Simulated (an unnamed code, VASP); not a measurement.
# One calculation of MoSe, two programs

```
CELL_PARAMETERS angstrom
0.00000 3.08124 3.08124
3.08124 0.00000 3.08124
3.08124 3.08124 0.00000
ATOMIC_POSITIONS crystal
Mo 0.00000 0.00000 0.00000
Se 0.25000 0.25000 0.25000
```

Alike in both runs: task single point; functional PBE; k mesh 12 × 12 × 12; occupations gaussian, width 0.1 eV; collinear spin; Hubbard terms Mo d U = 4.38 eV.

|  | VASP | unnamed code |
| --- | --- | --- |
| version | VASP 6.6.1 | unnamed code |
| potentials or method | VASP PAW PBE potentials, release 64 (Mo_sv, Se) | scalar-relativistic, plane waves, PAW |
| plane-wave cutoff (eV) | 520 | 420 |
| valence electrons in the cell | 20 | 30 |

VASP gave:

| Item | Value |
| --- | --- |
| gap on the k mesh at the Fermi level (eV) | none |
| pressure (GPa) | 1.1 |
| net moment per atom (μB) | 2.00 |
| size of the moment on the site where the two differ most (μB) | 3.60 |

Question: Estimate the unnamed code's values.

Answer: gap on the k mesh at the Fermi level (eV): none; pressure (GPa): 2.0; net moment per atom (μB): 2.00; size of the moment on the site where the two differ most (μB): 3.13.

Site moments also hang on the region over which each program counts them. The programs project onto different local orbitals, so the same U acts differently, and such runs can settle in different states. A gap of «none» marks a metal or a gap that the smearing closes. VASP's potentials hold 20 valence electrons a cell and the unnamed code's 30, so a difference there can come from the potentials and not from the codes. The unnamed code's warnings: filled band counts differ across k points.

Run times:

- unnamed code: 18 s of wall time on 1 thread of an Intel Xeon Platinum 8375C (Ice Lake), started by `dft run input.yaml --threads 1 --pin off --max-ram 2560MiB --backend cpu --events-out ev --progress --plain --runs-dir out`.

Each time is that of a single run on a host shared with other jobs, which can slow it. A run may also have computed things that aren't shown. The unnamed code was a development build.
